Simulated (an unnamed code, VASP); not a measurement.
One calculation of Eu, two programs

```
CELL_PARAMETERS angstrom
-2.22712 2.22712 2.22712
2.22712 -2.22712 2.22712
2.22712 2.22712 -2.22712
ATOMIC_POSITIONS crystal
Eu 0.00000 0.00000 0.00000
```

Alike in both runs: task single point; functional r2SCAN; k mesh 14 × 14 × 14; occupations gaussian, width 0.05 eV; collinear spin.

|  | VASP | unnamed code |
| --- | --- | --- |
| version | VASP 6.6.1 | unnamed code |
| potentials or method | VASP PAW PBE potentials, release 64 (Eu) | scalar-relativistic, plane waves, PAW |
| plane-wave cutoff (eV) | 520 | 500 |
| valence electrons in the cell | 17 | 17 |

```tsv
	VASP	unnamed code	unnamed code less VASP
gap on the k mesh at the Fermi level (eV)	none	none	-
pressure (GPa)	-0.4	0.0	+0.40
net moment per atom (μB)	7.77	7.78	+0.006
size of the moment on the site where the two differ most (μB)	6.71	7.27	+0.564
```

VASP's potentials were made for PBE, not for r2SCAN. Site moments also hang on the region over which each program counts them. A gap of «none» marks a metal or a gap that the smearing closes. The unnamed code's warnings: given moment on shells, stability check not made.

Neither program's run includes spin-orbit coupling.

Run times:

|  | VASP | unnamed code |
| --- | --- | --- |
| wall time | not given | 65 s |
| run on | 1 core | 2 threads |
| processor | Intel Xeon 6975P-C (Granite Rapids) | Intel Xeon at 2.5 GHz (Skylake/Cascade Lake) |
| launch command | `mpirun -np 1 vasp_std > vasp.out` | `dft run input.yaml --threads 2 --pin off --max-ram 5120MiB --backend cpu --events-out ev --progress --plain --runs-dir out` |

Each time is that of a single run on a host shared with other jobs, which can slow it. A time includes anything else that the run computed. The unnamed code was a development build.
